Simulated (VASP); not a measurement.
The system is Zr3Cu.

```
Zr Cu
1.0
     4.31152    0.00000    0.00000
     0.00000    4.31152    0.00000
     0.00000    0.00000    4.31152
Zr Cu
3 1
Direct
  0.50000 0.50000 0.00000
  0.00000 0.50000 0.50000
  0.50000 0.00000 0.50000
  0.00000 0.00000 0.00000
```

* Program: VASP 6.6.1
* Task: relaxation of volume and atoms at fixed shape
* Functional: LDA
* Potentials or basis: VASP PAW LDA potentials, release 64 (Zr_sv, Cu)
* Cutoff: 600 eV
* k mesh: 10 × 10 × 10
* Occupations: fermi-dirac, width 0.1 eV
* Spin: no spin polarisation

At the start: pressure -7.1 GPa; volume 20.04 Å³/atom.

Question: How do energy, volume and symmetry change on relaxing?

Answer: Over 3 steps the energy falls by 32.7 meV/atom and the volume is 18.65 Å³/atom (-6.9 %); space group Pm-3m (No. 221, to 0.1 Å) before and after.

The path:
| step | energy change (eV) | largest force (eV/Å) | pressure (GPa) | volume (Å³) |
| --- | --- | --- | --- | --- |
| 1 | 0.0000 | 0.0000 | -7.08 | 80.15 |
| 2 | -0.0354 | 0.0000 | 7.52 | 70.31 |
| 3 | -0.1307 | 0.0000 | -0.05 | 74.62 |

Final structure:
```xyz
4
Lattice="4.2100 0.0000 0.0000 0.0000 4.2100 0.0000 0.0000 0.0000 4.2100" Properties=species:S:1:pos:R:3 pbc="T T T"
Zr    2.1050    2.1050    0.0000
Zr    0.0000    2.1050    2.1050
Zr    2.1050    0.0000    2.1050
Cu    0.0000    0.0000    0.0000
```

The LDA cell relaxation behind this (4 atoms in its input) took 10 min (wall time) on one MPI rank of AMD EPYC 7R32 (Zen 2). Command: `mpirun -np 1 vasp_std > vasp.out`. The host was shared with other jobs.
